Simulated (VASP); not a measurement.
Ba8Zr8HO24 (a cell with a defect), 41 atoms in the cell. The cell holds a defect, 41 atoms: a = 8.400 Å, b = 8.400 Å, c = 8.400 Å, α = 90.00°, β = 90.00°, γ = 90.00°. 

```yaml
Program: VASP 6.6.1
Task: single point
Functional: LDA
Potentials_or_basis: VASP PAW LDA potentials, release 64 (Ba_sv, Zr_sv, O, H)
Cutoff: 520 eV
k_mesh: 2 × 2 × 2, shifted
Occupations: gaussian, width 0.02 eV
Spin: no spin polarisation
Dipole_correction: no
Charge: 1
Further_INCAR_settings: LREAL = Auto; ALGO = Normal; EDIFF = 1e-07; NBANDS = 186; NELECT = 320.0
```

Potentials or basis: VASP PAW LDA potentials, release 64 (Ba_sv, Zr_sv, O, H).

The run is started by

```bash
$ cat potpaw_LDA.64/Ba_sv/POTCAR potpaw_LDA.64/Zr_sv/POTCAR potpaw_LDA.64/O/POTCAR potpaw_LDA.64/H/POTCAR > POTCAR
$ mpirun -np 1 vasp_std > vasp.out
```

Hardware: 1 thread of Intel(R) Xeon(R) 6975P-C (Granite Rapids), with other jobs on the host.

Question: Estimate the wall time of this run.

Answer: Wall time 4.5 min on 1 thread of Intel(R) Xeon(R) 6975P-C (Granite Rapids), on a shared host, peak memory 0.51 GiB. Counts: scf iterations 18, k points 2.
